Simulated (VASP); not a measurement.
# ScCdC4N4 (P4/mmm) in VASP: further runs, part 2 of 2

VASP 6.6.1. The steps go on from the part before.

### 3 Single point, PBE, collinear spin, ferromagnetic start

This run uses another cell than the first one, of 23.42 Å³/atom.

File INCAR:

```
PREC = Accurate
ENCUT = 520
EDIFF = 1E-6
ISMEAR = 0
SIGMA = 0.1
LREAL = False
LASPH = True
NELM = 150
ALGO = Normal
ISIF = 2
LWAVE = False
LCHARG = True
ISPIN = 2
MAGMOM = 0 0 1 1 1 1 1 1 1 1
LORBIT = 11
LMAXMIX = 4
GGA = PE
LELF = True
LVHAR = True
NBANDS = 44
```

File KPOINTS:

```
Automatic mesh
0
Gamma
  2 2 6
```

File POSCAR:

```
ScCdC4N4
1.0
    8.0066332093      0.0000000000      0.0000000000
    0.0000000000      8.0066332093      0.0000000000
    0.0000000000      0.0000000000      3.6540209971
Sc Cd C N
1 1 4 4
Direct
    0.5000000000      0.5000000000      0.0000000000
    0.0000000000      0.0000000000      0.0000000000
    0.2045569647      0.7954430353      0.0000000000
    0.7954430353      0.2045569647      0.0000000000
    0.2045569647      0.2045569647      0.0000000000
    0.7954430353      0.7954430353      0.0000000000
    0.3078531202      0.6921468798      0.0000000000
    0.6921468798      0.3078531202      0.0000000000
    0.3078531202      0.3078531202      0.0000000000
    0.6921468798      0.6921468798      0.0000000000
```

Potentials or basis: VASP PAW PBE potentials, release 64 (Sc_sv, Cd, C, N).

Started as:

```console
> cat potpaw_PBE.64/Sc_sv/POTCAR potpaw_PBE.64/Cd/POTCAR potpaw_PBE.64/C/POTCAR potpaw_PBE.64/N/POTCAR > POTCAR
> mpirun -np 1 vasp_std > vasp.out
```

OUTCAR:

```text
PREC = Accurate
   ENCUT = 520
   EDIFF = 1E-6
   ISMEAR = 0
   LREAL = False
   LASPH = True
   NELM = 150
   ISIF = 2
   ISPIN = 2
   LORBIT = 11
   GGA = PE

 ion  position               nearest neighbor table
   1  0.500  0.500  0.000-   7 2.18   8 2.18   9 2.18  10 2.18
   2  0.000  0.000  0.000-   3 2.32   4 2.32   5 2.32   6 2.32
   3  0.205  0.795  0.000-   7 1.17   2 2.32
   4  0.795  0.205  0.000-   8 1.17   2 2.32
   5  0.205  0.205  0.000-   9 1.17   2 2.32
   6  0.795  0.795  0.000-  10 1.17   2 2.32
   7  0.308  0.692  0.000-   3 1.17   1 2.18
   8  0.692  0.308  0.000-   4 1.17   1 2.18
   9  0.308  0.308  0.000-   5 1.17   1 2.18
  10  0.692  0.692  0.000-   6 1.17   1 2.18

  LATTYP: Found a simple tetragonal cell.
 ALAT       =     8.0066332093
 C/A-ratio  =     0.4563742214

  Lattice vectors:

 A1 = (   8.0066332093,   0.0000000000,   0.0000000000)
 A2 = (   0.0000000000,   8.0066332093,   0.0000000000)
 A3 = (   0.0000000000,   0.0000000000,   3.6540209971)

Analysis of symmetry for initial positions (statically):
=====================================================================
 Subroutine PRICEL returns:
 Original cell was already a primitive cell.

 Routine SETGRP: Setting up the symmetry group for a
 simple tetragonal supercell.

 Subroutine GETGRP returns: Found 16 space group operations
 (whereof 16 operations were pure point group operations)
 out of a pool of 16 trial point group operations.

The static configuration has the point symmetry D_4h.

Analysis of symmetry for dynamics (positions and initial velocities):
=====================================================================
 Subroutine PRICEL returns:
 Original cell was already a primitive cell.

 Routine SETGRP: Setting up the symmetry group for a
 simple tetragonal supercell.

 Subroutine GETGRP returns: Found 16 space group operations
 (whereof 16 operations were pure point group operations)
 out of a pool of 16 trial point group operations.

The dynamic configuration has the point symmetry D_4h.

Analysis of structural, dynamic, and magnetic symmetry:
=====================================================================
 Subroutine PRICEL returns:
 Original cell was already a primitive cell.

 Routine SETGRP: Setting up the symmetry group for a
 simple tetragonal supercell.

 Subroutine GETGRP returns: Found 16 space group operations
 (whereof 16 operations were pure point group operations)
 out of a pool of 16 trial point group operations.

The overall configuration has the point symmetry D_4h.

 Subroutine INISYM returns: Found 16 space group operations
 (whereof 16 operations are pure point group operations),
 and found     1 'primitive' translations

----------------------------------------------------------------------------------------

                                     Primitive cell

  volume of cell :     234.2453

[... 104 lines left out ...]
   EMIN   =  10.00;   EMAX   =-10.00  energy-range for DOS
   EFERMI =   0.00;   METHOD = LEGACY
   ISMEAR =     0;   SIGMA  =   0.10  broadening in eV -4-tet -1-fermi 0-gaus
   EFERMI_NEDOS =   21; number of points for ismear=-14 and -15
   IALGO  =     38    algorithm
   IMIX   =      4    mixing-type and parameters
     AMIX     =   0.40;   BMIX     =  1.00
     AMIX_MAG =   1.60;   BMIX_MAG =  1.00
  volume/ion in A,a.u.               =      23.42       158.08
  Fermi-wavevector in a.u.,A,eV,Ry     =   1.033876  1.953743 14.543267  1.068900
  Thomas-Fermi vector in A             =   2.168144
   LORBIT       =     11    0 simple, 1 ext, 2 COOP (PROOUT), +10 PAW based schemes
   GGA     = PE    functional components
   LHFCALC =     F    Hartree Fock is set to
   AEXX    =    0.0000 exact exchange contribution
   IVDW    =     0    specifies the selected vdW correction
   LEPSILON=     F    determine dielectric tensor
   LRPA    =     F    only Hartree local field effects (RPA)
 spin polarized calculation
 Gauss-broadening in eV      SIGMA  =   0.10
  energy-cutoff  :      520.00
  volume of cell :      234.25
 maximum number of plane-waves:      6338
 NGX is ok and might be reduce to    60

 number of electron      58.9999998 magnetization       0.3701242

 Free energy of the ion-electron system (eV)
  ---------------------------------------------------
  ext. energy  EPLUGINS =         0.00000000
  ---------------------------------------------------
  free energy    TOTEN  =       -74.84334655 eV

  energy without entropy =      -74.83419353  energy(sigma->0) =      -74.83877004

 E-fermi :  -0.1808     XC(G=0):  -6.8964

 val. band max:       -0.3760384596   @ k =   0.0000   0.0000   0.5000
 cond. band min:      -0.1296478761   @ k =   0.5000   0.0000   0.3333
 fundamental gap:      0.2463905835
 Fermi energy:        -0.1807715226

 spin component 1

 k-point     1 :       0.0000    0.0000    0.0000
  band No.  band energies     occupation
      1     -50.9194      1.00000
      2     -29.5579      1.00000
      3     -29.5327      1.00000
      4     -29.5327      1.00000
      5     -18.9290      1.00000
      6     -18.8266      1.00000
[... 517 lines left out ...]
     40       3.3642      0.00000
     41       3.5035      0.00000
 Fermi energy:        -0.1807715226

 spin component 2

 k-point     1 :       0.0000    0.0000    0.0000
  band No.  band energies     occupation
      1     -50.7664      1.00000
      2     -29.4203      1.00000
      3     -29.4203      1.00000
      4     -29.3141      1.00000
      5     -18.9291      1.00000
      6     -18.8270      1.00000
[... 517 lines left out ...]
     40       3.3768      0.00000
     41       3.5667      0.00000
 [bands above 41 left out]

------------------------ aborting loop because EDIFF is reached ----------------------------------------

  FORCE on cell =-STRESS in cart. coord.  units (eV):
  Direction    XX          YY          ZZ          XY          YZ          ZX
  --------------------------------------------------------------------------------------
  -------------------------------------------------------------------------------------
  Total        0.9252379      0.9252379      0.3208180      0.0000000     -0.0000000     -0.0000000
  in kB        6.3283877      6.3283877      2.1943121      0.0000000     -0.0000000     -0.0000000
  external PRESSURE =       4.9503625 kB  Pullay stress =       0.0000000 kB

 VOLUME and BASIS-vectors are now :
 -----------------------------------------------------------------------------
  energy-cutoff  :      520.00
  volume of cell :      234.25
      direct lattice vectors                 reciprocal lattice vectors
     8.006633209  0.000000000  0.000000000     0.124896442  0.000000000  0.000000000
     0.000000000  8.006633209  0.000000000     0.000000000  0.124896442  0.000000000
     0.000000000  0.000000000  3.654020997     0.000000000  0.000000000  0.273671115

 POSITION                                       TOTAL-FORCE (eV/Angst)
 -----------------------------------------------------------------------------------
      4.00332      4.00332      0.00000         0.000000     -0.000000      0.000000
      0.00000      0.00000      0.00000         0.000000     -0.000000      0.000000
      1.63781      6.36882      0.00000        -0.303454      0.303454      0.000000
      6.36882      1.63781      0.00000         0.303454     -0.303454     -0.000000
      1.63781      1.63781      0.00000        -0.303454     -0.303454     -0.000000
      6.36882      6.36882      0.00000         0.303454      0.303454      0.000000
      2.46487      5.54177      0.00000         0.336035     -0.336035     -0.000000
      5.54177      2.46487      0.00000        -0.336035      0.336035      0.000000
      2.46487      2.46487      0.00000         0.336035      0.336035     -0.000000
      5.54177      5.54177      0.00000        -0.336035     -0.336035      0.000000
 -----------------------------------------------------------------------------------
    total drift:                               -0.000000      0.000000      0.000000

  FREE ENERGIE OF THE ION-ELECTRON SYSTEM (eV)
  ---------------------------------------------------
  free  energy   TOTEN  =       -74.8433465535 eV

  energy  without entropy=      -74.8341935266  energy(sigma->0) =      -74.83877004

 total charge

# of ion       s       p       d       tot
------------------------------------------
    1        2.199   6.166   0.948   9.312
    2        0.379   0.310   9.569  10.258
    3        0.970   1.582   0.000   2.552
    4        0.970   1.582   0.000   2.552
    5        0.970   1.582   0.000   2.552
    6        0.970   1.582   0.000   2.552
    7        1.311   2.604   0.000   3.914
    8        1.311   2.604   0.000   3.914
    9        1.311   2.604   0.000   3.914
   10        1.311   2.604   0.000   3.914
--------------------------------------------------
tot         11.698  23.219  10.517  45.435

 magnetization (x)

# of ion       s       p       d       tot
------------------------------------------
    1        0.021   0.006   0.169   0.197
    2        0.000   0.003  -0.000   0.003
    3        0.000   0.002   0.000   0.002
    4        0.000   0.002   0.000   0.002
    5        0.000   0.002   0.000   0.002
    6        0.000   0.002   0.000   0.002
    7        0.000  -0.001   0.000  -0.001
    8        0.000  -0.001   0.000  -0.001
    9        0.000  -0.001   0.000  -0.001
   10        0.000  -0.001   0.000  -0.001
--------------------------------------------------
tot          0.022   0.012   0.169   0.203
```

It took 3 min on 1 thread of Intel Xeon 6975P-C (Granite Rapids), shared host; peak memory 0.48 GiB.

What came out:

```yaml
Free_energy: -74.8433 eV
Pressure: 0.5 GPa
Largest_force: 0.475 eV/Å
Net_moment: 0.37 μB per cell
Site_moments: Sc +0.20; Cd +0.00; C +0.00; N -0.00 μB
Valence_electrons_inside_the_program's_atomic_spheres: Sc 9.31; Cd 10.26; C 2.55; N 3.91
```

Forces on the atoms (eV/Å):
```
Sc   0.000  0.000  0.000
Cd   0.000  0.000  0.000
C   -0.303  0.303  0.000
C    0.303 -0.303  0.000
C   -0.303 -0.303  0.000
C    0.303  0.303  0.000
N    0.336 -0.336  0.000
N   -0.336  0.336  0.000
N    0.336  0.336  0.000
N   -0.336 -0.336  0.000
```

Stress tensor (GPa, compression positive):
```
0.63 0.00 0.00
0.00 0.63 0.00
0.00 0.00 0.22
```

Caveat: the k points lie up to 0.39 Å⁻¹ apart.
